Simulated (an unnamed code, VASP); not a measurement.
**Two plane-wave programs on AlN**

```
Al N
1.0
     0.00000    1.97800    1.93844
     1.97800    0.00000    1.93844
     1.97800    1.97800    0.00000
Al N
1 1
Direct
  0.00000 0.00000 0.00000
  0.50000 0.50000 0.50000
```

Change from the starting cell: zz strain of -2 %, PAW files.

Alike in both runs: task electric field gradients; functional LDA; k mesh 12 × 12 × 12; occupations fermi-dirac, width 0.01 eV; no spin polarisation.

|  | VASP | unnamed code |
| --- | --- | --- |
| version | VASP 6.6.1 | unnamed code |
| potentials or method | VASP PAW LDA potentials, release 64 (Al, N) | PAW with the unnamed code's default frozen-core files, scalar-relativistic |
| plane-wave cutoff (eV) | 520 | 420 |
| valence electrons in the cell | 8 | 8 |

|  | VASP | unnamed code | unnamed code less VASP |
| --- | --- | --- | --- |
| gap on the k mesh at the Fermi level (eV) | 4.84 | 4.84 | +0.003 |
| pressure (GPa) | 20.4 | 19.5 | -0.89 |
| traceless stress, the component that is largest in VASP (GPa) | 6.18 | 6.00 | -0.182 |
| size of Vzz on the site where it differs most (V/Å²) | 8.9 | 8.1 | -0.75 |

LDA's correlation is that of Perdew and Zunger in VASP and of Perdew and Wang (1992) in the unnamed code.

Time and hardware:

|  | VASP | unnamed code |
| --- | --- | --- |
| wall time | not given | 2.2 s |
| run on | 1 core | 1 thread |
| processor | Intel Xeon 8259CL | Arm Neoverse V2 |
| launch command | `mpirun -np 1 vasp_std > vasp.out` | `dft run input.yaml --threads 1 --pin off --max-ram 3072MiB --backend cpu --events-out ev --progress --plain --runs-dir out` |

Each time is that of a single run on a shared host, so it is rough. A run may also have computed things that aren't shown. The unnamed code was a development build.
